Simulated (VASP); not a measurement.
# Hf3N4 (Fd-3m) in VASP: electric field gradients with PBE+U

Aim: the electric field gradients of Hf3N4 with PBE+U.

Program: VASP 6.6.1. These are calculated values, not measurements. Logs are shortened: lines on timing, memory, paths and dates and some standing lists are left out, and cuts for length are marked.

## (1) The cell of the first run

Symmetry: Fd-3m, No. 227, cubic system. Conventional cell: a = 9.017 Å, b = 9.017 Å, c = 9.017 Å, α = 90.00°, β = 90.00°, γ = 90.00°. Within 2.9 Å of Hf (site symmetry -3m) lie 6 N at 2.19 Å. Hf (site symmetry -43m) has 4 N at 2.07 Å within 2.7 Å. Within 2.7 Å of N (site symmetry 3m) lie 4 Hf at 2.07 to 2.19 Å.

## (2) Electric field gradients, PBE+U

File INCAR:

```
PREC     = Accurate       # precision mode
ENCUT    = 520            # plane-wave cutoff, eV
EDIFF    = 1E-8           # SCF threshold, eV
ISMEAR   = -1             # smearing method
SIGMA    = 0.02           # smearing width, eV
LREAL    = False          # projectors in reciprocal space
LASPH    = True           # aspherical terms in the spheres
NELM     = 200            # most SCF steps
ALGO     = Normal         # electronic algorithm
ISIF     = 2              # what is computed and relaxed
LWAVE    = False          # write WAVECAR
LCHARG   = False          # write CHGCAR
LMAXMIX  = 4              # l up to which the mixer works
LDAU     = True           # DFT+U
LDAUTYPE = 2            
LDAUL    = 2 -1           # shell
LDAUU    = 3 0            # U, eV
LDAUJ    = 0 0          
LDAUPRINT= 1            
GGA      = PE             # functional
LEFG     = True         
NBANDS   = 63             # bands
GGA_COMPAT= False
```

File KPOINTS:

```
regular mesh
0
Gamma
  6 6 6
```

File POSCAR:

```
Hf3N4
1.0
    0.0000000000      4.5084941700      4.5084941700
    4.5084941700      0.0000000000      4.5084941700
    4.5084941700      4.5084941700      0.0000000000
Hf N
6 8
Direct
    0.1250000000      0.1250000000      0.6250000000
    0.1250000000      0.1250000000      0.1250000000
    0.7500000000      0.7500000000      0.7500000000
    0.1250000000      0.6250000000      0.1250000000
    0.5000000000      0.5000000000      0.5000000000
    0.6250000000      0.1250000000      0.1250000000
    0.3672131233      0.3672131233      0.8983606300
    0.3672131233      0.8983606300      0.3672131233
    0.8983606300      0.3672131233      0.3672131233
    0.3672131233      0.3672131233      0.3672131233
    0.8827868767      0.8827868767      0.8827868767
    0.3516393700      0.8827868767      0.8827868767
    0.8827868767      0.8827868767      0.3516393700
    0.8827868767      0.3516393700      0.8827868767
```

Potentials or basis: VASP PAW PBE potentials, release 64 (Hf_pv, N).

Started as:

```
cat potpaw_PBE.64/Hf_pv/POTCAR potpaw_PBE.64/N/POTCAR > POTCAR
mpirun -np 1 vasp_std > vasp.out
```

OUTCAR:

```text
PREC = Accurate
   ENCUT = 520
   EDIFF = 1E-8
   ISMEAR = -1
   LREAL = False
   LASPH = True
   NELM = 200
   ISIF = 2
   GGA = PE

 ion  position               nearest neighbor table
   1  0.125  0.125  0.625-  10 2.19  11 2.19   8 2.19   9 2.19  12 2.19  14 2.19   2 3.19   2 3.19
                             4 3.19   6 3.19   4 3.19   6 3.19   3 3.74   5 3.74   5 3.74   3 3.74
   2  0.125  0.125  0.125-   7 2.19   8 2.19   9 2.19  12 2.19  13 2.19  14 2.19   1 3.19   4 3.19
                             6 3.19   1 3.19   4 3.19   6 3.19   3 3.74   5 3.74   3 3.74   5 3.74
   3  0.750  0.750  0.750-  12 2.07  13 2.07  14 2.07  11 2.07   4 3.74   6 3.74   1 3.74   6 3.74
                             1 3.74   4 3.74   1 3.74   2 3.74   2 3.74   4 3.74   2 3.74   6 3.74
   4  0.125  0.625  0.125-  10 2.19  11 2.19   7 2.19   9 2.19  12 2.19  13 2.19   2 3.19   1 3.19
                             1 3.19   2 3.19   6 3.19   6 3.19   3 3.74   5 3.74   5 3.74   3 3.74
   5  0.500  0.500  0.500-   7 2.07   8 2.07   9 2.07  10 2.07   4 3.74   6 3.74   1 3.74   4 3.74
                             1 3.74   6 3.74   4 3.74   6 3.74   2 3.74   2 3.74   2 3.74   1 3.74
   6  0.625  0.125  0.125-  10 2.19  11 2.19   7 2.19   8 2.19  13 2.19  14 2.19   2 3.19   1 3.19
                             4 3.19   1 3.19   2 3.19   4 3.19   5 3.74   3 3.74   5 3.74   3 3.74
   7  0.367  0.367  0.898-   5 2.07   2 2.19   4 2.19   6 2.19
   8  0.367  0.898  0.367-   5 2.07   2 2.19   1 2.19   6 2.19
   9  0.898  0.367  0.367-   5 2.07   2 2.19   4 2.19   1 2.19
  10  0.367  0.367  0.367-   5 2.07   4 2.19   1 2.19   6 2.19
  11  0.883  0.883  0.883-   3 2.07   1 2.19   4 2.19   6 2.19
  12  0.352  0.883  0.883-   3 2.07   2 2.19   1 2.19   4 2.19
  13  0.883  0.883  0.352-   3 2.07   2 2.19   4 2.19   6 2.19
  14  0.883  0.352  0.883-   3 2.07   2 2.19   1 2.19   6 2.19

  LATTYP: Found a face centered cubic cell.
 ALAT       =     9.0169883400

  Lattice vectors:

 A1 = (   0.0000000000,   4.5084941700,   4.5084941700)
 A2 = (   4.5084941700,   0.0000000000,   4.5084941700)
 A3 = (   4.5084941700,   4.5084941700,   0.0000000000)

Analysis of symmetry for initial positions (statically):
=====================================================================
 Subroutine PRICEL returns:
 Original cell was already a primitive cell.

 Routine SETGRP: Setting up the symmetry group for a
 face centered cubic supercell.

 Subroutine GETGRP returns: Found 48 space group operations
 (whereof 24 operations were pure point group operations)
 out of a pool of 48 trial point group operations.

The static configuration has the point symmetry T_d .
 The point group associated with its full space group is O_h .

Analysis of symmetry for dynamics (positions and initial velocities):
=====================================================================
 Subroutine PRICEL returns:
 Original cell was already a primitive cell.

 Routine SETGRP: Setting up the symmetry group for a
 face centered cubic supercell.

 Subroutine GETGRP returns: Found 48 space group operations
 (whereof 24 operations were pure point group operations)
 out of a pool of 48 trial point group operations.

The dynamic configuration has the point symmetry T_d .
 The point group associated with its full space group is O_h .

 Subroutine INISYM returns: Found 48 space group operations
 (whereof 24 operations are pure point group operations),
 and found     1 'primitive' translations

----------------------------------------------------------------------------------------

                                     Primitive cell

  volume of cell :     183.2840

  direct lattice vectors                    reciprocal lattice vectors
     0.000000000  4.508494170  4.508494170    -0.110901774  0.110901774  0.110901774
     4.508494170  0.000000000  4.508494170     0.110901774 -0.110901774  0.110901774
     4.508494170  4.508494170  0.000000000     0.110901774  0.110901774 -0.110901774

  length of vectors
     6.375973601  6.375973601  6.375973601     0.192087507  0.192087507  0.192087507

  position of ions in fractional coordinates (direct lattice)
     0.125000000  0.125000000  0.625000000
     0.125000000  0.125000000  0.125000000
     0.750000000  0.750000000  0.750000000
     0.125000000  0.625000000  0.125000000
     0.500000000  0.500000000  0.500000000
     0.625000000  0.125000000  0.125000000
     0.367213123  0.367213123  0.898360630
[... 323 lines left out ...]
  o =  0.2424  v =  0.0000 -0.0612  0.0000 -0.0612  0.9962  0.0000  0.0000  0.0000  0.0000  0.0000      0.0000  0.0000  0.0000  0.0000  0.0000  0.0000  0.0000  0.0000  0.0000  0.0000
  o =  0.2424  v =  0.0000  0.0000  0.0000  0.0000  0.0000  0.0000 -0.0612  0.0000 -0.0612  0.9962      0.0000  0.0000  0.0000  0.0000  0.0000  0.0000  0.0000  0.0000  0.0000  0.0000
  o =  0.2424  v = -0.0707 -0.0354 -0.9962  0.0354  0.0000  0.0000  0.0000  0.0000  0.0000  0.0000      0.0000  0.0000  0.0000  0.0000  0.0000  0.0000  0.0000  0.0000  0.0000  0.0000
  o =  0.2424  v =  0.0000  0.0000  0.0000  0.0000  0.0000 -0.0707 -0.0354 -0.9962  0.0354  0.0000      0.0000  0.0000  0.0000  0.0000  0.0000  0.0000  0.0000  0.0000  0.0000  0.0000

 number of electron      99.9999994 magnetization

 Free energy of the ion-electron system (eV)
  ---------------------------------------------------
  ext. energy  EPLUGINS =         0.00000000
  ---------------------------------------------------
  free energy    TOTEN  =      -137.86613526 eV

  energy without entropy =     -137.86613526  energy(sigma->0) =     -137.86613526

 E-fermi :   4.9521     XC(G=0): -11.4295

 val. band max:        4.4852108929   @ k =   0.5000   0.5000   0.0000
 cond. band min:       5.8796770840   @ k =   0.0000   0.0000   0.0000
 fundamental gap:      1.3944661910
 Fermi energy:         4.9520950480

 k-point     1 :       0.0000    0.0000    0.0000
  band No.  band energies     occupation
      1     -26.2660      2.00000
      2     -25.9782      2.00000
      3     -25.9782      2.00000
      4     -25.9782      2.00000
      5     -25.8905      2.00000
      6     -25.8905      2.00000
[... 1029 lines left out ...]
     61       9.8882      0.00000
     62       9.8982      0.00000
 [bands above 62 left out]

------------------------ aborting loop because EDIFF is reached ----------------------------------------

  FORCE on cell =-STRESS in cart. coord.  units (eV):
  Direction    XX          YY          ZZ          XY          YZ          ZX
  --------------------------------------------------------------------------------------
  -------------------------------------------------------------------------------------
  Total       14.3190382     14.3190382     14.3190382     -0.0000000     -0.0000000      0.0000000
  in kB      125.1698981    125.1698981    125.1698981     -0.0000000     -0.0000000      0.0000000
  external PRESSURE =     125.1698981 kB  Pullay stress =       0.0000000 kB

 VOLUME and BASIS-vectors are now :
 -----------------------------------------------------------------------------
  energy-cutoff  :      520.00
  volume of cell :      183.28
      direct lattice vectors                 reciprocal lattice vectors
     0.000000000  4.508494170  4.508494170    -0.110901774  0.110901774  0.110901774
     4.508494170  0.000000000  4.508494170     0.110901774 -0.110901774  0.110901774
     4.508494170  4.508494170  0.000000000     0.110901774  0.110901774 -0.110901774

 POSITION                                       TOTAL-FORCE (eV/Angst)
 -----------------------------------------------------------------------------------
      3.38137      3.38137      1.12712        -0.000000     -0.000000     -0.000000
      1.12712      1.12712      1.12712        -0.000000     -0.000000     -0.000000
      6.76274      6.76274      6.76274        -0.000000     -0.000000     -0.000000
      3.38137      1.12712      3.38137        -0.000000     -0.000000     -0.000000
      4.50849      4.50849      4.50849        -0.000000     -0.000000     -0.000000
      1.12712      3.38137      3.38137        -0.000000     -0.000000     -0.000000
      5.70583      5.70583      3.31116         0.050340      0.050340     -0.050340
      5.70583      3.31116      5.70583         0.050340     -0.050340      0.050340
      3.31116      5.70583      5.70583        -0.050340      0.050340      0.050340
      3.31116      3.31116      3.31116        -0.050340     -0.050340     -0.050340
      7.96008      7.96008      7.96008         0.050340      0.050340      0.050340
      7.96008      5.56540      5.56540         0.050340     -0.050340     -0.050340
      5.56540      5.56540      7.96008        -0.050340     -0.050340      0.050340
      5.56540      7.96008      5.56540        -0.050340      0.050340     -0.050340
 -----------------------------------------------------------------------------------
    total drift:                                0.000000      0.000000      0.000000

  FREE ENERGIE OF THE ION-ELECTRON SYSTEM (eV)
  ---------------------------------------------------
  free  energy   TOTEN  =      -137.8661352632 eV

  energy  without entropy=     -137.8661352632  energy(sigma->0) =     -137.86613526

 Electric field gradients (V/A^2)
---------------------------------------------------------------------
 ion       V_xx      V_yy      V_zz      V_xy      V_xz      V_yz
---------------------------------------------------------------------
   1       0.000     0.000    -0.000   -35.159    35.158    35.158
   2      -0.000    -0.000     0.000   -35.158   -35.158   -35.158
   3      -0.000     0.000     0.000    -0.001    -0.001    -0.001
   4       0.000    -0.000     0.000    35.158   -35.159    35.158
   5      -0.000     0.000     0.000    -0.001    -0.001    -0.001
   6      -0.000     0.000     0.000    35.158    35.158   -35.159
   7       0.000     0.000    -0.000    -1.323     1.324     1.324
   8       0.000    -0.000     0.000     1.324    -1.323     1.324
   9      -0.000     0.000     0.000     1.324     1.324    -1.323
  10      -0.000     0.000    -0.000    -1.323    -1.323    -1.323
  11      -0.000     0.000    -0.000    -1.323    -1.323    -1.323
  12      -0.000     0.000     0.000     1.324     1.324    -1.323
  13       0.000     0.000    -0.000    -1.323     1.324     1.324
  14       0.000    -0.000     0.000     1.324    -1.323     1.324
---------------------------------------------------------------------

 Electric field gradients after diagonalization (V/A^2)
 (convention: |V_zz| > |V_xx| > |V_yy|)
----------------------------------------------------------------------
 ion       V_xx      V_yy      V_zz     asymmetry (V_yy - V_xx)/ V_zz
----------------------------------------------------------------------
   1      35.159    35.157   -70.316       0.000
   2      35.158    35.158   -70.317       0.000
   3       0.001     0.001    -0.001       0.000
   4      35.159    35.157   -70.316       0.000
   5       0.001     0.001    -0.001       0.000
   6      35.159    35.157   -70.316       0.000
   7       1.324     1.323    -2.647       0.000
   8       1.324     1.323    -2.647       0.000
   9       1.324     1.323    -2.647       0.000
  10       1.323     1.323    -2.646       0.000
  11       1.323     1.323    -2.646       0.000
  12       1.324     1.323    -2.647       0.000
  13       1.324     1.323    -2.647       0.000
  14       1.324     1.323    -2.647       0.000
----------------------------------------------------------------------

           NMR quadrupolar parameters

 Cq : quadrupolar parameter    Cq=e*Q*V_zz/h
 eta: asymmetry parameters     (V_yy - V_xx)/ V_zz
 Q  : nuclear electric quadrupole moment in mb (millibarn)
----------------------------------------------------------------------
 ion       Cq(MHz)       eta       Q (mb)
----------------------------------------------------------------------
   1      -0.170       0.000       1.000
   2      -0.170       0.000       1.000
   3      -0.000       0.000       1.000
   4      -0.170       0.000       1.000
   5      -0.000       0.000       1.000
   6      -0.170       0.000       1.000
   7      -0.006       0.000       1.000
   8      -0.006       0.000       1.000
   9      -0.006       0.000       1.000
  10      -0.006       0.000       1.000
  11      -0.006       0.000       1.000
  12      -0.006       0.000       1.000
  13      -0.006       0.000       1.000
  14      -0.006       0.000       1.000
----------------------------------------------------------------------
```

Run time: 7.2 min. Hardware: 1 thread of Intel Xeon 8259CL, shared host; peak memory 0.4 GiB.

Results:

- Free energy: -137.8661 eV
- Pressure: 12.5 GPa
- Largest force: 0.087 eV/Å
- Band gap on the k mesh: 1.39 eV, indirect (least direct gap 1.56 eV)

Forces on the atoms (eV/Å):
```
Hf   0.000  0.000  0.000
Hf   0.000  0.000  0.000
Hf   0.000  0.000  0.000
Hf   0.000  0.000  0.000
Hf   0.000  0.000  0.000
Hf   0.000  0.000  0.000
N    0.050  0.050 -0.050
N    0.050 -0.050  0.050
N   -0.050  0.050  0.050
N   -0.050 -0.050 -0.050
N    0.050  0.050  0.050
N    0.050 -0.050 -0.050
N   -0.050 -0.050  0.050
N   -0.050  0.050 -0.050
```

Levels at points of the mesh, in eV from the valence-band top:
```
           k point  band 48  band 49  band 50  band 51  band 52  band 53
(0.00, 0.00, 0.00)    -0.17    -0.17    -0.17     1.39     1.39     3.16
(0.50, 0.00, 0.00)    -0.50    -0.50    -0.20     2.78     3.25     3.25
(0.50, 0.50, 0.00)    -1.36     0.00     0.00     3.15     3.15     3.45
```

Electric field gradients, principal values (V/Å²):
```tsv
atom	least	middle	greatest (by size)
1 Hf	35.157	35.159	-70.316
2 Hf	35.158	35.158	-70.317
3 Hf	-0.001	0.001	0.001
4 Hf	35.157	35.159	-70.316
5 Hf	-0.001	0.001	0.001
6 Hf	35.157	35.159	-70.316
7 N	1.323	1.324	-2.647
8 N	1.323	1.324	-2.647
9 N	1.323	1.324	-2.647
10 N	1.323	1.323	-2.646
11 N	1.323	1.323	-2.646
12 N	1.323	1.324	-2.647
13 N	1.323	1.324	-2.647
14 N	1.323	1.324	-2.647
```

Eigenvalues of the final occupation matrices:
```csv
site,spin,trace,eigenvalues
site 1 d,1,0.75,0.09 0.09 0.09 0.24 0.24
site 1 d,2,0.75,0.09 0.09 0.09 0.24 0.24
site 2 d,1,0.75,0.09 0.09 0.09 0.24 0.24
site 2 d,2,0.75,0.09 0.09 0.09 0.24 0.24
site 3 d,1,0.78,0.09 0.09 0.20 0.20 0.20
site 3 d,2,0.78,0.09 0.09 0.20 0.20 0.20
site 4 d,1,0.75,0.09 0.09 0.09 0.24 0.24
site 4 d,2,0.75,0.09 0.09 0.09 0.24 0.24
site 5 d,1,0.78,0.09 0.09 0.20 0.20 0.20
site 5 d,2,0.78,0.09 0.09 0.20 0.20 0.20
site 6 d,1,0.75,0.09 0.09 0.09 0.24 0.24
site 6 d,2,0.75,0.09 0.09 0.09 0.24 0.24
```

Caveat: without QUAD_EFG the Cq values of the log hold for a quadrupole moment of 1 mb, not for the nuclei; spin-orbit coupling is left out, which moves the levels of the heavy elements. A k mesh can miss the band edges.
